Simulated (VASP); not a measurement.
# TaCl2F (P-3m1) in VASP: further runs

The runs below take TaCl2F through single point, with PBE.

Everything below comes from runs of VASP 6.6.1. Logs are shortened: lines on timing, memory, paths and dates and some standing lists are left out, and cuts for length are marked.

## (1) The cell of the first run

The structure is trigonal, space group P-3m1 (No. 164). Conventional cell: a = 4.359 Å, b = 4.359 Å, c = 4.121 Å, α = 90.00°, β = 90.00°, γ = 120.00°. Within 2.7 Å of Ta (site symmetry -3m) lie 2 F at 2.06 Å and 6 Cl at 2.64 Å. Cl (site symmetry 3m) has 3 Ta at 2.64 Å and 3 F at 2.82 Å and 6 Cl at 2.98 to 3.57 Å within 3.6 Å. Within 2.7 Å of F (site symmetry -3m) lie 2 Ta at 2.06 Å.

The cell was generated, and may not be a known phase.

## (2) Single point, PBE

File INCAR:

```
SYSTEM = TaCl2F
PREC = Accurate
ENCUT = 600
EDIFF = 1E-6
ISMEAR = 0
SIGMA = 0.15
LREAL = .FALSE.
LASPH = .TRUE.
NELM = 120
ALGO = Normal
ISIF = 2
LWAVE = .FALSE.
LCHARG = .FALSE.
GGA = PE
NBANDS = 24
GGA_COMPAT = .FALSE.
```

File KPOINTS:

```
regular mesh
0
G
  4 4 2
  0 0 0
```

File POSCAR:

```
TaCl2F
1.0
    4.3589255082      0.0000000034      0.0000000000
   -2.1794627570      3.7749402216      0.0000000000
    0.0000000000      0.0000000000      4.1213945938
Ta Cl F
1 2 1
Direct
    0.0000000000      0.0000000000      0.0000000000
    0.6666666667      0.3333333333      0.8063462020
    0.3333333333      0.6666666667      0.1936537980
    0.0000000000      0.0000000000      0.5000000000
```

Potentials or basis: VASP PAW PBE potentials, release 64 (Ta_pv, Cl, F).

Command:

```console
$ cat potpaw_PBE.64/Ta_pv/POTCAR potpaw_PBE.64/Cl/POTCAR potpaw_PBE.64/F/POTCAR > POTCAR
$ mpirun -np 1 vasp_std > vasp.out
```

OUTCAR:

```text
SYSTEM = TaCl2F
   PREC = Accurate
   ENCUT = 600
   EDIFF = 1E-6
   ISMEAR = 0
   LREAL = .FALSE.
   LASPH = .TRUE.
   NELM = 120
   ISIF = 2
   GGA = PE

 ion  position               nearest neighbor table
   1  0.000  0.000  0.000-   4 2.06   4 2.06   2 2.64   3 2.64   3 2.64   2 2.64   2 2.64   3 2.64

   2  0.667  0.333  0.806-   1 2.64   1 2.64   1 2.64
   3  0.333  0.667  0.194-   1 2.64   1 2.64   1 2.64
   4  0.000  0.000  0.500-   1 2.06   1 2.06

  LATTYP: Found a hexagonal cell.
 ALAT       =     4.3589255082
 C/A-ratio  =     0.9455070031

  Lattice vectors:

 A1 = (   4.3589255082,   0.0000000034,   0.0000000000)
 A2 = (  -2.1794627570,   3.7749402216,   0.0000000000)
 A3 = (   0.0000000000,   0.0000000000,   4.1213945938)

Analysis of symmetry for initial positions (statically):
=====================================================================
 Subroutine PRICEL returns:
 Original cell was already a primitive cell.

 Routine SETGRP: Setting up the symmetry group for a
 hexagonal supercell.

 Subroutine GETGRP returns: Found 12 space group operations
 (whereof 12 operations were pure point group operations)
 out of a pool of 24 trial point group operations.

The static configuration has the point symmetry D_3d.

Analysis of symmetry for dynamics (positions and initial velocities):
=====================================================================
 Subroutine PRICEL returns:
 Original cell was already a primitive cell.

 Routine SETGRP: Setting up the symmetry group for a
 hexagonal supercell.

 Subroutine GETGRP returns: Found 12 space group operations
 (whereof 12 operations were pure point group operations)
 out of a pool of 24 trial point group operations.

The dynamic configuration has the point symmetry D_3d.

 Subroutine INISYM returns: Found 12 space group operations
 (whereof 12 operations are pure point group operations),
 and found     1 'primitive' translations

----------------------------------------------------------------------------------------

                                     Primitive cell

  volume of cell :      67.8162

[... 69 lines left out ...]
   ISPIN  =      1    spin polarized calculation?
   LNONCOLLINEAR =      F non collinear calculations
   LSORBIT =      F    spin-orbit coupling
   LASPH  =      T    aspherical Exc in radial PAW
   ENCUT  =  600.0 eV  44.10 Ry    6.64 a.u.   8.71  8.71  8.23*2*pi/ulx,y,z
   NELM   =    120;   NELMIN=  2; NELMDL= -5     # of ELM steps
   EDIFF  = 0.1E-05   stopping-criterion for ELM
   LREAL  =      F    real-space projection
   EDIFFG = 0.1E-04   stopping-criterion for IOM
   NSW    =      0    number of steps for IOM
   IBRION =     -1    ionic relax: 0-MD 1-quasi-New 2-CG
   NFREE  =      0    steps in history (QN), initial steepest desc. (CG)
   ISIF   =      2    stress and relaxation
   ISYM   =      2    0-nonsym 1-usesym 2-fastsym
   POTIM  = 0.5000    time-step for ionic-motion
   TEBEG  =    0.0;   TEEND  =   0.0 temperature during run
   PSTRESS=    0.0 pullay stress
   NELECT =      32.0000    total number of electrons
   NUPDOWN=      -1.0000    fix difference up-down
   EMIN   =  10.00;   EMAX   =-10.00  energy-range for DOS
   EFERMI =   0.00;   METHOD = LEGACY
   ISMEAR =     0;   SIGMA  =   0.15  broadening in eV -4-tet -1-fermi 0-gaus
   EFERMI_NEDOS =   21; number of points for ismear=-14 and -15
   IALGO  =     38    algorithm
   IMIX   =      4    mixing-type and parameters
     AMIX     =   0.40;   BMIX     =  1.00
     AMIX_MAG =   1.60;   BMIX_MAG =  1.00
  volume/ion in A,a.u.               =      16.95       114.41
  Fermi-wavevector in a.u.,A,eV,Ry     =   1.274521  2.408495 22.101347  1.624403
  Thomas-Fermi vector in A             =   2.407284
   LORBIT       =      0    0 simple, 1 ext, 2 COOP (PROOUT), +10 PAW based schemes
   GGA     = PE    functional components
   LHFCALC =     F    Hartree Fock is set to
   AEXX    =    0.0000 exact exchange contribution
   IVDW    =     0    specifies the selected vdW correction
   LEPSILON=     F    determine dielectric tensor
   LRPA    =     F    only Hartree local field effects (RPA)
 non-spin polarized calculation
 Gauss-broadening in eV      SIGMA  =   0.15
  energy-cutoff  :      600.00
  volume of cell :       67.82
 maximum number of plane-waves:      2284
 NGX is ok and might be reduce to    36
   NGX = 17   NGY = 17   NGZ = 17

 number of electron      31.9999993 magnetization

 Free energy of the ion-electron system (eV)
  ---------------------------------------------------
  ext. energy  EPLUGINS =         0.00000000
  ---------------------------------------------------
  free energy    TOTEN  =       -22.20390129 eV

  energy without entropy =      -22.19717792  energy(sigma->0) =      -22.20053961

 E-fermi :   5.7798     XC(G=0): -10.4091

 val. band max:        5.5863192041   @ k =   0.2500   0.2500   0.0000
 cond. band min:       5.9303530799   @ k =   0.5000   0.0000   0.5000
 fundamental gap:      0.3440338759
 Fermi energy:         5.7797671781

 k-point     1 :       0.0000    0.0000    0.0000
  band No.  band energies     occupation
      1     -30.5041      2.00000
      2     -30.4842      2.00000
      3     -30.4842      2.00000
      4     -20.4250      2.00000
      5     -12.4719      2.00000
      6     -10.6591      2.00000
[... 205 lines left out ...]
     23      13.9843      0.00000
     24      14.0294      0.00000

------------------------ aborting loop because EDIFF is reached ----------------------------------------

  FORCE on cell =-STRESS in cart. coord.  units (eV):
  Direction    XX          YY          ZZ          XY          YZ          ZX
  --------------------------------------------------------------------------------------
  -------------------------------------------------------------------------------------
  Total        0.2612156      0.2612156      0.1151244      0.0000000      0.0000000     -0.0000000
  in kB        6.1712911      6.1712911      2.7198447      0.0000000      0.0000000     -0.0000000
  external PRESSURE =       5.0208090 kB  Pullay stress =       0.0000000 kB

 VOLUME and BASIS-vectors are now :
 -----------------------------------------------------------------------------
  energy-cutoff  :      600.00
  volume of cell :       67.82
      direct lattice vectors                 reciprocal lattice vectors
     4.358925508  0.000000003  0.000000000     0.229414336  0.132452429  0.000000000
    -2.179462757  3.774940222  0.000000000    -0.000000000  0.264904857  0.000000000
     0.000000000  0.000000000  4.121394594     0.000000000  0.000000000  0.242636316

 POSITION                                       TOTAL-FORCE (eV/Angst)
 -----------------------------------------------------------------------------------
      0.00000      0.00000      0.00000         0.000000      0.000000     -0.000000
      2.17946      1.25831      3.32327        -0.000000      0.000000     -0.021258
     -0.00000      2.51663      0.79812         0.000000     -0.000000      0.021258
      0.00000      0.00000      2.06070         0.000000      0.000000     -0.000000
 -----------------------------------------------------------------------------------
    total drift:                                0.000000      0.000000      0.000000

  FREE ENERGIE OF THE ION-ELECTRON SYSTEM (eV)
  ---------------------------------------------------
  free  energy   TOTEN  =       -22.2039012925 eV

  energy  without entropy=      -22.1971779198  energy(sigma->0) =      -22.20053961
```

OSZICAR:

```text
N       E                     dE             d eps       ncg     rms          rms(c)
DAV:   1     0.266574817139E+03    0.26657E+03   -0.18070E+04   384   0.142E+03
DAV:   2    -0.100991101810E+02   -0.27667E+03   -0.26359E+03   496   0.344E+02
DAV:   3    -0.238166124872E+02   -0.13718E+02   -0.13563E+02   488   0.753E+01
DAV:   4    -0.239737827474E+02   -0.15717E+00   -0.15709E+00   472   0.898E+00
DAV:   5    -0.239764774938E+02   -0.26947E-02   -0.26946E-02   488   0.116E+00    0.155E+01
DAV:   6    -0.222223246636E+02    0.17542E+01   -0.49567E+00   408   0.176E+01    0.765E+00
DAV:   7    -0.222061733639E+02    0.16151E-01   -0.24120E-01   472   0.373E+00    0.445E+00
DAV:   8    -0.222049791186E+02    0.11942E-02   -0.49021E-02   448   0.158E+00    0.305E-01
DAV:   9    -0.222038303680E+02    0.11488E-02   -0.95159E-03   480   0.803E-01    0.251E-01
DAV:  10    -0.222038821848E+02   -0.51817E-04   -0.11873E-03   456   0.295E-01    0.748E-02
DAV:  11    -0.222038975674E+02   -0.15383E-04   -0.22315E-04   448   0.847E-02    0.238E-02
DAV:  12    -0.222039005146E+02   -0.29473E-05   -0.12593E-05   480   0.257E-02    0.117E-02
DAV:  13    -0.222039012925E+02   -0.77783E-06   -0.30594E-06   448   0.110E-02
   1 F= -.22203901E+02 E0= -.22200540E+02  d E =-.672337E-02
```

stdout:

```text
POSCAR found type information on POSCAR TaClF
 POSCAR found :  3 types and       4 ions
 scaLAPACK will be used
 LDA part: xc-table for (Slater+PW92), standard interpolation
 POSCAR, INCAR and KPOINTS ok, starting setup
 FFT: planning ... GRIDC
 FFT: planning ... GRID_SOFT
 FFT: planning ... GRID
 WAVECAR not read
 entering main loop
```

It took 8.9 s on 1 thread of Intel Xeon 8481C, shared host; peak memory 0.21 GiB.

Results:

```
Free energy            : -22.2039 eV
Pressure               : 0.5 GPa
Largest force          : 0.021 eV/Å
Band gap on the k mesh : zero (bands 16 and 17 overlap by 1.14 eV)
```

Forces on the atoms (eV/Å):
```
Ta   0.000  0.000  0.000
Cl   0.000  0.000 -0.021
Cl   0.000  0.000  0.021
F    0.000  0.000  0.000
```

Caveat: the k points lie up to 0.76 Å⁻¹ apart, too coarse for converged energies and pressures of a metal; spin-orbit coupling is left out, which moves the levels of the heavy elements.

(Part 1 of 2 ends here.)

The gap in the log of VASP goes by the Fermi energy; the results here count the filled bands.